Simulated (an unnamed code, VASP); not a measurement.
**One calculation of Si2W, two programs**

```
Si W
1.0
     4.47335    0.00000    0.00000
    -2.23667    3.87403    0.00000
     0.00000    0.00000    6.79859
Si W
6 3
Direct
  0.83612 0.67224 0.50000
  0.16388 0.83612 0.83333
  0.67224 0.83612 0.16667
  0.16388 0.32776 0.50000
  0.83612 0.16388 0.83333
  0.32776 0.16388 0.16667
  0.00000 0.50000 0.16667
  0.50000 0.50000 0.83333
  0.50000 0.00000 0.50000
```

Alike in both runs: task single point; functional LDA; k mesh 9 × 9 × 6; occupations gaussian, width 0.03 eV; no spin polarisation.

|  | VASP | unnamed code |
| --- | --- | --- |
| version | VASP 6.6.1 | unnamed code |
| potentials or method | VASP PAW LDA potentials, release 64 (Si, W_sv), cutoff 520 eV | scalar-relativistic, plane waves, PAW |
| valence electrons in the cell | 66 | 66 |

The unnamed code gave:

- gap on the k mesh at the Fermi level (eV): 0.32
- least direct gap on the mesh (eV): 0.86
- pressure (GPa): 0.3
- traceless stress, the component that is largest in VASP (GPa): -9.37
- rms of the force components (eV/Å): 0.031

What did VASP give for the same quantities?

gap on the k mesh at the Fermi level (eV): 0.31; least direct gap on the mesh (eV): 0.86; pressure (GPa): 1.0; traceless stress, the component that is largest in VASP (GPa): -9.48; rms of the force components (eV/Å): 0.029.

LDA's correlation is that of Perdew and Zunger in VASP and of Perdew and Wang (1992) in the unnamed code. Atom by atom the forces differ by 0.002 eV/Å (rms over components).

Spin-orbit coupling is off throughout.

Cost of the runs:

- unnamed code: 12 s of wall time on 4 threads of an Arm Neoverse N1, started by `dft run input.yaml --threads 4 --pin off --max-ram 8192MiB --backend cpu --events-out ev --progress --plain --runs-dir out`.

Each run was timed once on a shared host, so it is rough. A time includes anything else that the run computed. The unnamed code was a development build.
